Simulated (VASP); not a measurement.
Input of a VASP 6.6.1 run:

INCAR

```
SYSTEM = B2AsH2
PREC = Accurate
ENCUT = 520
EDIFF = 1E-6
ISMEAR = 0
SIGMA = 0.1
LREAL = .FALSE.
LASPH = .TRUE.
NELM = 100
ALGO = Normal
ISIF = 2
LWAVE = .FALSE.
LCHARG = .FALSE.
GGA = PE
NBANDS = 14
```

Contents of KPOINTS:

```
regular mesh
0
G
  6 6 4
  0 0 0
```

The input POSCAR:

```
B2AsH2
1.0
    3.7066116600      0.0000000000      0.0000000000
    0.0000000000      3.7066116600      0.0000000000
    0.0000000000      0.0000000000      4.1272544500
B H As
2 2 1
Direct
    0.0000000000      0.0000000000      0.1499522300
    0.0000000000      0.0000000000      0.8500477700
    0.0000000000      0.5000000000      0.0000000000
    0.5000000000      0.0000000000      0.0000000000
    0.0000000000      0.0000000000      0.5000000000
```

Potentials or basis: VASP PAW PBE potentials, release 64 (B, H, As).

Run with:

```sh
$ cat potpaw_PBE.64/B/POTCAR potpaw_PBE.64/H/POTCAR potpaw_PBE.64/As/POTCAR > POTCAR
$ mpirun -np 1 vasp_std > vasp.out
```

**Question.** Estimate the band gap on the k mesh.

**Answer.** Zero (an odd number of electrons rules out a gap without spin polarisation).

**Question.** What does it give for the pressure?

**Answer.** 84.2 GPa.

Stress tensor (GPa, compression positive):
```
 -9.93   0.00   0.00
  0.00  -9.93   0.00
  0.00   0.00 272.54
```

Caveat: the k points lie up to 0.38 Å⁻¹ apart, too coarse for converged energies and pressures of a metal; an odd number of electrons without spin polarisation forces a metal; a magnetic or distorted state may lie lower.

Run time: the PBE single point behind this (5 atoms in its input) took 18 s on one MPI rank of Intel Xeon Platinum 8488C (Sapphire Rapids). The host was shared with other jobs, which can slow a run.
